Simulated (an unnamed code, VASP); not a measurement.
## MoS2: VASP beside the unnamed code

File INCAR:

```
SYSTEM = MoS2
  ALGO = Normal
  EDIFF = 1E-6
  ENCUT = 520
  GGA = PE
  ISIF = 2
  ISMEAR = 0
  IVDW = 12
  LASPH = .TRUE.
  LCHARG = .FALSE.
  LREAL = .FALSE.
  LWAVE = .FALSE.
  NBANDS = 35
  NELM = 100
  PREC = Accurate
  SIGMA = 0.05
```

The input KPOINTS:

```
k-points
0
G
  12 12 4
  0 0 0
```

POSCAR

```
MoS2
1.0
    3.2090874452     -0.0077829694      0.0257609994
   -1.6112839718      2.7340888501     -0.0092690767
    0.0988997071      0.0160095834     12.0868270011
Mo S
2 4
Direct
    0.3824599789      0.7187723677      0.2537838581
    0.6410155849      0.3347669884      0.7345369309
    0.2226525625      0.4507305991      0.6304854481
    0.6919056886      0.4171525443      0.1479437413
    0.3555687231      0.6927333674      0.8550077277
    0.7063974620      0.3858441331      0.3782422940
```

Input for the unnamed code:

```yaml
crystal:
  lattice:
    - [3.2090874452, -0.0077829694, 0.0257609994]
    - [-1.6112839718, 2.7340888501, -0.0092690767]
    - [0.0988997071, 0.0160095834, 12.0868270011]
  atoms:
    - { symbol: Mo, position: [0.3824599789, 0.7187723677, 0.2537838581] }
    - { symbol: Mo, position: [0.6410155849, 0.3347669884, 0.7345369309] }
    - { symbol: S, position: [0.2226525625, 0.4507305991, 0.6304854481] }
    - { symbol: S, position: [0.6919056886, 0.4171525443, 0.1479437413] }
    - { symbol: S, position: [0.3555687231, 0.6927333674, 0.8550077277] }
    - { symbol: S, position: [0.706397462, 0.3858441331, 0.378242294] }
basis:
  ecutwfc: 420
kpoints:
  mp_grid: { grid: [12, 12, 4] }
hamiltonian:
  xc: pbe
  dispersion: d3bj
scf:
  occupations: { method: gaussian, width: 0.05 }
output:
  forces: true
  stress: true
  eigenvalues: true
```

Change from the starting cell: all atoms moved at random (sigma 0.22 Å a component), cell strained at random (sigma 0.01).

Alike in both runs: task single point; functional PBE; dispersion D3(BJ); k mesh 12 × 12 × 4; occupations gaussian, width 0.05 eV; no spin polarisation.

|  | VASP | unnamed code |
| --- | --- | --- |
| version | VASP 6.6.1 | unnamed code |
| potentials or method | VASP PAW PBE potentials, release 64 (Mo_sv, S) | scalar-relativistic, plane waves, PAW |
| plane-wave cutoff (eV) | 520 | 420 |
| valence electrons in the cell | 52 | 52 |

The unnamed code gave:

* gap on the k mesh at the Fermi level (eV): none
* pressure (GPa): 27.0
* traceless stress, the component that is largest in VASP (GPa): -16.72
* rms of the force components (eV/Å): 3.833

Estimate VASP's values.

gap on the k mesh at the Fermi level (eV): none; pressure (GPa): 26.6; traceless stress, the component that is largest in VASP (GPa): -16.61; rms of the force components (eV/Å): 3.813.

Atom by atom the forces differ by 0.022 eV/Å (rms over components). A gap of «none» marks a metal or a gap that the smearing closes.

How long it took:

|  | VASP | unnamed code |
| --- | --- | --- |
| wall time | not given | 36 s |
| run on | 1 core | 2 threads |
| processor | Intel Xeon Platinum 8488C (Sapphire Rapids) | Intel Xeon Platinum 8259CL (Skylake/Cascade Lake) |
| launch command | `mpirun -np 1 vasp_std > vasp.out` | `dft run input.yaml --threads 2 --pin off --max-ram 5120MiB --backend cpu --events-out ev --progress --plain --runs-dir out` |

Each time is that of a single run on a shared host, so it is rough. A time includes anything else that the run computed. The unnamed code was a development build. These times show the scale of the cost.
